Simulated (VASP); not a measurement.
# Cm2Te (P-3m1) in VASP: single point with PBEsol

Aim: the single point of Cm2Te with PBEsol.

Program: VASP 6.6.1. These are calculated values, not measurements. Logs are shortened: lines on timing, memory, paths and dates and some standing lists are left out, and cuts for length are marked.

## (1) The cell of the first run

The structure is trigonal, space group P-3m1 (No. 164). Conventional cell: a = 3.939 Å, b = 3.939 Å, c = 6.925 Å, α = 90.00°, β = 90.00°, γ = 120.00°. Cm (site symmetry 3m) has 3 Te at 3.10 Å and 9 Cm at 3.54 to 3.94 Å within 4.1 Å. Within 4.1 Å of Te (site symmetry -3m) lie 6 Cm at 3.10 Å and 6 Te at 3.94 Å.

## (2) Single point, PBEsol, collinear spin (31.01 Å³/atom)

File INCAR:

```
ALGO     = Normal         # electronic algorithm
EDIFF    = 1E-6           # SCF threshold, eV
ENCUT    = 520            # plane-wave cutoff, eV
GGA      = PS             # functional
ISIF     = 2              # what is computed and relaxed
ISMEAR   = 0              # smearing method
ISPIN    = 2              # spin polarisation
LASPH    = T              # aspherical terms in the spheres
LCHARG   = F              # write CHGCAR
LMAXMIX  = 6              # l up to which the mixer works
LORBIT   = 11             # projections on sites
LREAL    = F              # projectors in reciprocal space
LWAVE    = F              # write WAVECAR
MAGMOM   = 7.67 7.67 0    # initial moments
NBANDS   = 32             # bands
NELM     = 150            # most SCF steps
PREC     = Accurate       # precision mode
SIGMA    = 0.05           # smearing width, eV
```

File KPOINTS:

```
k-points
0
Gamma
  6 6 4
```

File POSCAR:

```
Cm2Te
1.0
    3.9386989576      0.0000000000      0.0000000000
   -1.9693494788      3.4110133551      0.0000000000
    0.0000000000      0.0000000000      6.9253617476
Cm Te
2 1
Direct
    0.3333333333      0.6666666667      0.3037704356
    0.6666666667      0.3333333333      0.6962295644
    0.0000000000      0.0000000000      0.0000000000
```

Potentials or basis: VASP PAW PBE potentials, release 64 (Cm, Te).

Command:

```console
$ cat potpaw_PBE.64/Cm/POTCAR potpaw_PBE.64/Te/POTCAR > POTCAR
$ mpirun -np 1 vasp_std > vasp.out
```

OUTCAR:

```text
EDIFF = 1E-6
   ENCUT = 520
   GGA = PS
   ISIF = 2
   ISMEAR = 0
   ISPIN = 2
   LASPH = T
   LORBIT = 11
   LREAL = F
   NELM = 150
   PREC = Accurate

 ion  position               nearest neighbor table
   1  0.333  0.667  0.304-   3 3.10   3 3.10   3 3.10   2 3.54   2 3.54   2 3.54
   2  0.667  0.333  0.696-   3 3.10   3 3.10   3 3.10   1 3.54   1 3.54   1 3.54
   3  0.000  0.000  0.000-   1 3.10   2 3.10   1 3.10   2 3.10   2 3.10   1 3.10

  LATTYP: Found a hexagonal cell.
 ALAT       =     3.9386989576
 C/A-ratio  =     1.7582866378

  Lattice vectors:

 A1 = (   3.9386989576,   0.0000000000,   0.0000000000)
 A2 = (  -1.9693494788,   3.4110133551,   0.0000000000)
 A3 = (   0.0000000000,   0.0000000000,   6.9253617476)

Analysis of symmetry for initial positions (statically):
=====================================================================
 Subroutine PRICEL returns:
 Original cell was already a primitive cell.

 Routine SETGRP: Setting up the symmetry group for a
 hexagonal supercell.

 Subroutine GETGRP returns: Found 12 space group operations
 (whereof 12 operations were pure point group operations)
 out of a pool of 24 trial point group operations.

The static configuration has the point symmetry D_3d.

Analysis of symmetry for dynamics (positions and initial velocities):
=====================================================================
 Subroutine PRICEL returns:
 Original cell was already a primitive cell.

 Routine SETGRP: Setting up the symmetry group for a
 hexagonal supercell.

 Subroutine GETGRP returns: Found 12 space group operations
 (whereof 12 operations were pure point group operations)
 out of a pool of 24 trial point group operations.

The dynamic configuration has the point symmetry D_3d.

Analysis of structural, dynamic, and magnetic symmetry:
=====================================================================
 Subroutine PRICEL returns:
 Original cell was already a primitive cell.

 Routine SETGRP: Setting up the symmetry group for a
 hexagonal supercell.

 Subroutine GETGRP returns: Found 12 space group operations
 (whereof 12 operations were pure point group operations)
 out of a pool of 24 trial point group operations.

The overall configuration has the point symmetry D_3d.

 Subroutine INISYM returns: Found 12 space group operations
 (whereof 12 operations are pure point group operations),
 and found     1 'primitive' translations

----------------------------------------------------------------------------------------

                                     Primitive cell

  volume of cell :      93.0419

  direct lattice vectors                    reciprocal lattice vectors
     3.938698958  0.000000000  0.000000000     0.253890945  0.146584005  0.000000000
    -1.969349479  3.411013355  0.000000000     0.000000000  0.293168011  0.000000000
     0.000000000  0.000000000  6.925361748     0.000000000  0.000000000  0.144396789

  length of vectors
     3.938698958  3.938698958  6.925361748     0.293168011  0.293168011  0.144396789

  position of ions in fractional coordinates (direct lattice)
     0.333333333  0.666666667  0.303770436
     0.666666667  0.333333333  0.696229564
     0.000000000  0.000000000  0.000000000

  ion indices of the primitive-cell ions
   primitive index   ion index
                 1           1
                 2           2
                 3           3

----------------------------------------------------------------------------------------

 KPOINTS: k-points

Automatic generation of k-mesh.
 Grid dimensions read from file:
 generate k-points for:    6    6    4

 Generating k-lattice:

  Cartesian coordinates                     Fractional coordinates (reciprocal lattice)
     0.042315157  0.024430668  0.000000000     0.166666667  0.000000000  0.000000000
     0.000000000  0.048861335  0.000000000     0.000000000  0.166666667  0.000000000
     0.000000000  0.000000000  0.036099197     0.000000000  0.000000000  0.250000000

  Length of vectors
     0.048861335  0.048861335  0.036099197

  Shift w.r.t. Gamma in fractional coordinates (k-lattice)
     0.000000000  0.000000000  0.000000000

 Subroutine IBZKPT returns following result:
 ===========================================

 Found     24 irreducible k-points:

 Following reciprocal coordinates:
            Coordinates               Weight
  0.000000  0.000000  0.000000      1.000000
  0.166667  0.000000  0.000000      6.000000
  0.333333  0.000000  0.000000      6.000000
  0.500000  0.000000  0.000000      3.000000
  0.166667  0.166667  0.000000      6.000000
  0.333333  0.166667  0.000000     12.000000
[... 16 lines left out ...]
  0.333333  0.166667  0.500000     12.000000
  0.333333  0.333333  0.500000      2.000000
   k-points           NKPTS =     24   k-points in BZ     NKDIM =     24   number of bands    NBANDS=     32
   number of dos      NEDOS =    301   number of ions     NIONS =      3
   total plane-waves  NPLWV =  48600
   dimension x,y,z NGX =    30 NGY =   30 NGZ =   54
   dimension x,y,z NGXF=    60 NGYF=   60 NGZF=  108
   ions per type =               2   1
   NGX,Y,Z   is equivalent  to a cutoff of  12.66, 12.66, 12.96 a.u.
   NGXF,Y,Z  is equivalent  to a cutoff of  25.33, 25.33, 25.93 a.u.
 SYSTEM =  unknown system
   PREC   = accura    normal or accurate (medium, high low for compatibility)
   ISTART =      0    job   : 0-new  1-cont  2-samecut
   ICHARG =      2    charge: 1-file 2-atom 10-const
   ISPIN  =      2    spin polarized calculation?
   LNONCOLLINEAR =      F non collinear calculations
   LSORBIT =      F    spin-orbit coupling
   LASPH  =      T    aspherical Exc in radial PAW
   ENCUT  =  520.0 eV  38.22 Ry    6.18 a.u.   7.32  7.32 12.88*2*pi/ulx,y,z
   NELM   =    150;   NELMIN=  2; NELMDL= -5     # of ELM steps
   EDIFF  = 0.1E-05   stopping-criterion for ELM
   LREAL  =      F    real-space projection
   EDIFFG = 0.1E-04   stopping-criterion for IOM
   NSW    =      0    number of steps for IOM
   IBRION =     -1    ionic relax: 0-MD 1-quasi-New 2-CG
   NFREE  =      0    steps in history (QN), initial steepest desc. (CG)
   ISIF   =      2    stress and relaxation
   ISYM   =      2    0-nonsym 1-usesym 2-fastsym
   POTIM  = 0.5000    time-step for ionic-motion
   TEBEG  =    0.0;   TEEND  =   0.0 temperature during run
   PSTRESS=    0.0 pullay stress
   NELECT =      42.0000    total number of electrons
   NUPDOWN=      -1.0000    fix difference up-down
   EMIN   =  10.00;   EMAX   =-10.00  energy-range for DOS
[... 5 lines left out ...]
     AMIX     =   0.40;   BMIX     =  1.00
     AMIX_MAG =   1.60;   BMIX_MAG =  1.00
  volume/ion in A,a.u.               =      31.01       209.29
  Fermi-wavevector in a.u.,A,eV,Ry     =   1.255832  2.373179 21.457955  1.577115
  Thomas-Fermi vector in A             =   2.389570
   LORBIT       =     11    0 simple, 1 ext, 2 COOP (PROOUT), +10 PAW based schemes
   GGA     = PS    functional components
   LHFCALC =     F    Hartree Fock is set to
   AEXX    =    0.0000 exact exchange contribution
   IVDW    =     0    specifies the selected vdW correction
   LEPSILON=     F    determine dielectric tensor
   LRPA    =     F    only Hartree local field effects (RPA)
 spin polarized calculation
 Gauss-broadening in eV      SIGMA  =   0.05
  energy-cutoff  :      520.00
  volume of cell :       93.04
 maximum number of plane-waves:      2534
 NGX is ok and might be reduce to    30
   NGX = 15   NGY = 15   NGZ = 25

 number of electron      42.0000000 magnetization       9.3447732

 number of electron      42.0000001 magnetization      15.3673883

 Free energy of the ion-electron system (eV)
  ---------------------------------------------------
  ext. energy  EPLUGINS =         0.00000000
  ---------------------------------------------------
  free energy    TOTEN  =       -41.51893016 eV

  energy without entropy =      -41.51396908  energy(sigma->0) =      -41.51644962

 E-fermi :   8.6793     XC(G=0): -10.5247

 val. band max:        8.6776640937   @ k =   0.0000   0.0000   0.2500
 cond. band min:       8.6867267125   @ k =   0.3333   0.3333   0.0000
 fundamental gap:      0.0090626188
 Fermi energy:         8.6793256730

 spin component 1

 k-point     1 :       0.0000    0.0000    0.0000
  band No.  band energies     occupation
      1     -43.6503      1.00000
      2     -43.6218      1.00000
      3     -13.8505      1.00000
      4     -13.3305      1.00000
      5     -13.3305      1.00000
      6     -13.2777      1.00000
[... 24 lines left out ...]
     31       9.7509      0.00000
     32      10.2355      0.00000
[... 773 lines left out ...]
      1     -43.6264      1.00000
      2     -43.6264      1.00000
      3     -13.6887      1.00000
      4     -13.6887      1.00000
      5     -13.6288      1.00000
      6     -13.4461      1.00000
[... 24 lines left out ...]
     31      11.0249      0.00000
     32      11.0249      0.00000
 Fermi energy:         8.6793256730

 spin component 2

 k-point     1 :       0.0000    0.0000    0.0000
  band No.  band energies     occupation
      1     -39.9202      1.00000
      2     -39.8862      1.00000
      3     -11.1549      1.00000
      4     -10.5175      1.00000
      5     -10.5175      1.00000
      6     -10.4608      1.00000
[... 24 lines left out ...]
     31      11.3676      0.00000
     32      11.6540      0.00000
[... 774 lines left out ...]
      2     -39.8907      1.00000
      3     -10.9398      1.00000
      4     -10.9398      1.00000
      5     -10.9000      1.00000
      6     -10.7138      1.00000
[... 24 lines left out ...]
     31      12.2837      0.00000
     32      12.2837      0.00000

------------------------ aborting loop because EDIFF is reached ----------------------------------------

  FORCE on cell =-STRESS in cart. coord.  units (eV):
  Direction    XX          YY          ZZ          XY          YZ          ZX
  --------------------------------------------------------------------------------------
  -------------------------------------------------------------------------------------
  Total       -0.2683313     -0.2683313     -0.3575857      0.0000000      0.0000000      0.0000000
  in kB       -4.6206520     -4.6206520     -6.1576081      0.0000000      0.0000000      0.0000000
  external PRESSURE =      -5.1329707 kB  Pullay stress =       0.0000000 kB

 VOLUME and BASIS-vectors are now :
 -----------------------------------------------------------------------------
  energy-cutoff  :      520.00
  volume of cell :       93.04
      direct lattice vectors                 reciprocal lattice vectors
     3.938698958  0.000000000  0.000000000     0.253890945  0.146584005  0.000000000
    -1.969349479  3.411013355  0.000000000     0.000000000  0.293168011  0.000000000
     0.000000000  0.000000000  6.925361748     0.000000000  0.000000000  0.144396789

 POSITION                                       TOTAL-FORCE (eV/Angst)
 -----------------------------------------------------------------------------------
     -0.00000      2.27401      2.10372         0.000000      0.000000      0.055310
      1.96935      1.13700      4.82164        -0.000000      0.000000     -0.055310
      0.00000      0.00000      0.00000         0.000000      0.000000      0.000000
 -----------------------------------------------------------------------------------
    total drift:                               -0.000000      0.000000      0.000000

  FREE ENERGIE OF THE ION-ELECTRON SYSTEM (eV)
  ---------------------------------------------------
  free  energy   TOTEN  =       -41.5189301590 eV

  energy  without entropy=      -41.5139690782  energy(sigma->0) =      -41.51644962

 total charge

# of ion       s       p       d       f       tot
--------------------------------------------------
    1        2.203   6.199   0.763   6.962  16.128
    2        2.203   6.199   0.763   6.962  16.128
    3        1.347   2.115   0.045   0.000   3.507
--------------------------------------------------
tot          5.753  14.514   1.571  13.925  35.763

 magnetization (x)

# of ion       s       p       d       f       tot
--------------------------------------------------
    1        0.040  -0.049   0.337   6.697   7.024
    2        0.040  -0.049   0.337   6.697   7.024
    3       -0.007  -0.029   0.009   0.000  -0.028
--------------------------------------------------
tot          0.072  -0.128   0.682  13.394  14.020
```

It took 4.1 min on 1 thread of Intel Xeon Platinum 8488C (Sapphire Rapids), shared host; peak memory 0.33 GiB.

Results:

| Property | Result |
| --- | --- |
| Free energy | -41.5189 eV |
| Pressure | -0.5 GPa |
| Largest force | 0.055 eV/Å |
| Net moment | 15.37 μB per cell |
| Site moments | Cm +7.02; Te -0.03 μB |
| Valence electrons inside the program's atomic spheres | Cm 16.13; Te 3.51 |

Forces in eV/Å, atoms in the order of the input:
```
Cm   0.000  0.000  0.055
Cm   0.000  0.000 -0.055
Te   0.000  0.000  0.000
```

Stress tensor (GPa, compression positive):
```
-0.46  0.00  0.00
 0.00 -0.46  0.00
 0.00  0.00 -0.62
```

Levels at points of the mesh, in eV from the Fermi level:
Spin up:
| k point | band 26 | band 27 | band 28 | band 29 | band 30 | band 31 | band 32 |
| --- | --- | --- | --- | --- | --- | --- | --- |
| (0.00, 0.00, 0.00) | -1.17 | -1.17 | 0.29 | 0.74 | 0.74 | 1.07 | 1.56 |
| (0.50, 0.00, 0.00) | -2.28 | -2.07 | -0.87 | 0.21 | 1.39 | 2.79 | 2.83 |
| (0.00, 0.00, 0.50) | -1.60 | -1.60 | -0.23 | 0.67 | 0.67 | 1.94 | 3.00 |
| (0.50, 0.00, 0.50) | -1.84 | -1.76 | -0.67 | -0.23 | 0.32 | 1.01 | 3.06 |
Spin down:
```
           k point  band 11  band 12  band 13  band 14  band 15  band 16
(0.00, 0.00, 0.00)    -2.41    -1.60    -1.60     0.02     0.28     0.66
(0.50, 0.00, 0.00)    -3.61    -2.35    -1.06     0.35     0.54     0.58
(0.00, 0.00, 0.50)    -1.65    -1.65    -1.02    -0.19     0.39     0.45
(0.50, 0.00, 0.50)    -3.48    -2.28    -0.63    -0.17     0.24     0.65
```

Caveat: the magnetic or orbital state may not be the lowest; the PAW data sets were made with another functional, which shifts forces and pressure a little; spin-orbit coupling is left out, which moves the levels of the heavy elements.
